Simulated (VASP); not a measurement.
# W (Im-3m) in VASP: further runs, part 2 of 2

VASP 6.6.1. The steps go on from the part before.

## 4. Single point, LDA (14.96 Å³/atom)

This run uses another cell than the first one, of 14.96 Å³/atom.

INCAR reads:

```
SYSTEM = W
PREC = Accurate ; ENCUT = 500
EDIFF = 1E-6 ; ISMEAR = 0
SIGMA = 0.1 ; LREAL = .FALSE.
LASPH = .TRUE. ; NELM = 120
ALGO = Normal ; ISIF = 2
LWAVE = .FALSE. ; LCHARG = .FALSE.
NBANDS = 13 ; GGA_COMPAT = .FALSE.
```

KPOINTS reads:

```
regular mesh
0
G
  18 18 18
  0 0 0
```

POSCAR reads:

```
W
1.0
   -1.5521021404      1.5521021404      1.5521021404
    1.5521021404     -1.5521021404      1.5521021404
    1.5521021404      1.5521021404     -1.5521021404
W
1
Direct
    0.0000000000      0.0000000000      0.0000000000
```

Potentials or basis: VASP PAW LDA potentials, release 64 (W_sv).

Started as:

```console
$ cat potpaw_LDA.64/W_sv/POTCAR > POTCAR
$ mpirun -np 1 vasp_std > vasp.out
```

OUTCAR:

```text
SYSTEM = W
   PREC = Accurate
   ENCUT = 500
   EDIFF = 1E-6
   ISMEAR = 0
   LREAL = .FALSE.
   LASPH = .TRUE.
   NELM = 120
   ISIF = 2

 ion  position               nearest neighbor table
   1  0.000  0.000  0.000-

  LATTYP: Found a body centered cubic cell.
 ALAT       =     3.1042042808

  Lattice vectors:

 A1 = (  -1.5521021404,   1.5521021404,   1.5521021404)
 A2 = (   1.5521021404,  -1.5521021404,   1.5521021404)
 A3 = (   1.5521021404,   1.5521021404,  -1.5521021404)

Analysis of symmetry for initial positions (statically):
=====================================================================
 Subroutine PRICEL returns:
 Original cell was already a primitive cell.

 Routine SETGRP: Setting up the symmetry group for a
 body centered cubic supercell.

 Subroutine GETGRP returns: Found 48 space group operations
 (whereof 48 operations were pure point group operations)
 out of a pool of 48 trial point group operations.

The static configuration has the point symmetry O_h .

Analysis of symmetry for dynamics (positions and initial velocities):
=====================================================================
 Subroutine PRICEL returns:
[... 159 lines left out ...]
 fundamental gap:      0.0245004660
 Fermi energy:        12.1806536175

 k-point     1 :       0.0000    0.0000    0.0000
  band No.  band energies     occupation
      1     -61.4937      2.00000
      2     -25.2030      2.00000
      3     -25.2030      2.00000
      4     -25.2030      2.00000
      5       2.3312      2.00000
      6      10.8230      2.00000
      7      10.8230      2.00000
      8      10.8230      2.00000
      9      14.5148      0.00000
     10      14.5148      0.00000
     11      26.8875      0.00000
     12      26.8875      0.00000
     13      26.8875      0.00000
[... 354 lines left out ...]
  band No.  band energies     occupation
      1     -61.3148      2.00000
      2     -26.6887      2.00000
      3     -25.7572      2.00000
      4     -25.2849      2.00000
      5       6.0297      2.00000
      6       8.4882      2.00000
      7      11.7913      2.00000
      8      14.3223      0.00000
      9      15.7765      0.00000
     10      19.1612      0.00000
     11      23.9657      0.00000
     12      25.1535      0.00000
     13      29.9604      0.00000

 [... further k-points ...]
[... 5 lines left out ...]
  --------------------------------------------------------------------------------------
  -------------------------------------------------------------------------------------
  Total        1.2198930      1.2198930      1.2198930     -0.0000000      0.0000000     -0.0000000
  in kB      130.6806987    130.6806987    130.6806987     -0.0000000      0.0000000     -0.0000000
  external PRESSURE =     130.6806987 kB  Pullay stress =       0.0000000 kB

 VOLUME and BASIS-vectors are now :
 -----------------------------------------------------------------------------
  energy-cutoff  :      500.00
  volume of cell :       14.96
      direct lattice vectors                 reciprocal lattice vectors
    -1.552102140  1.552102140  1.552102140     0.000000000  0.322143747  0.322143747
     1.552102140 -1.552102140  1.552102140     0.322143747  0.000000000  0.322143747
     1.552102140  1.552102140 -1.552102140     0.322143747  0.322143747  0.000000000

 POSITION                                       TOTAL-FORCE (eV/Angst)
 -----------------------------------------------------------------------------------
      0.00000      0.00000      0.00000         0.000000      0.000000      0.000000
 -----------------------------------------------------------------------------------
    total drift:                                0.000000     -0.000000      0.000000

  FREE ENERGIE OF THE ION-ELECTRON SYSTEM (eV)
  ---------------------------------------------------
  free  energy   TOTEN  =       -14.0790532676 eV

  energy  without entropy=      -14.0751446707  energy(sigma->0) =      -14.07709897
```

OSZICAR:

```text
N       E                     dE             d eps       ncg     rms          rms(c)
DAV:   1     0.823001254135E+02    0.82300E+02   -0.72980E+03  5149   0.121E+03
DAV:   2    -0.131188886362E+02   -0.95419E+02   -0.91466E+02  5795   0.315E+02
DAV:   3    -0.147073029227E+02   -0.15884E+01   -0.15845E+01  5470   0.391E+01
DAV:   4    -0.147130051295E+02   -0.57022E-02   -0.57021E-02  5785   0.261E+00
DAV:   5    -0.147130485036E+02   -0.43374E-04   -0.43374E-04  5545   0.213E-01    0.235E+01
DAV:   6    -0.142207860456E+02    0.49226E+00   -0.36291E-01  5330   0.797E+00    0.975E+00
DAV:   7    -0.140845448429E+02    0.13624E+00   -0.18804E-01  5645   0.541E+00    0.470E-01
DAV:   8    -0.140790530277E+02    0.54918E-02   -0.43887E-03  5180   0.909E-01    0.753E-02
DAV:   9    -0.140790510154E+02    0.20123E-05   -0.49422E-05  5855   0.815E-02    0.519E-02
DAV:  10    -0.140790532762E+02   -0.22608E-05   -0.65873E-06  5670   0.361E-02    0.382E-03
DAV:  11    -0.140790532676E+02    0.86407E-08   -0.13279E-07  2920   0.445E-03
   1 F= -.14079053E+02 E0= -.14077099E+02  d E =-.390860E-02
```

stdout:

```text
POSCAR found type information on POSCAR W
 POSCAR found :  1 types and       1 ions
 scaLAPACK will be used
 LDA part: xc-table for (Slater(with rela. corr.)+CA(PZ))
 , standard interpolation
 POSCAR, INCAR and KPOINTS ok, starting setup
 FFT: planning ... GRIDC
 FFT: planning ... GRID_SOFT
 FFT: planning ... GRID
 WAVECAR not read
 entering main loop
```

Wall time 17 s (1 thread of Intel Xeon 8481C, shared host); peak memory 0.15 GiB.

Results:

```yaml
Free_energy: -14.0791 eV
Pressure: 13.1 GPa
Band_gap_on_the_k_mesh: zero (bands 7 and 8 overlap by 6.95 eV)
```

Caveat: the cell stands under pressure; spin-orbit coupling is left out, which moves the levels of the heavy elements.

## 5. The runs side by side

```tsv
cell	gap on the mesh (eV)	pressure (GPa)
a = 2.660 Å, angles 109.5°, 1 atom	none	26.0
a = 2.632 Å, angles 109.5°, 1 atom	none	41.0
a = 2.688 Å, angles 109.5°, 1 atom	none	13.1
```

Alike in all rows: task single point; level LDA; potentials or basis VASP PAW LDA potentials, release 64 (W_sv); no spin polarisation; k mesh 18 × 18 × 18; cutoff (eV) 500; smearing gaussian 0.1 eV.

Caveats: the cell stands under pressure; spin-orbit coupling is left out, which moves the levels of the heavy elements.

Total energies depend on the potentials used, so only differences within one code and one set of settings carry meaning.

The gap in the log of VASP goes by the Fermi energy; the results here count the filled bands.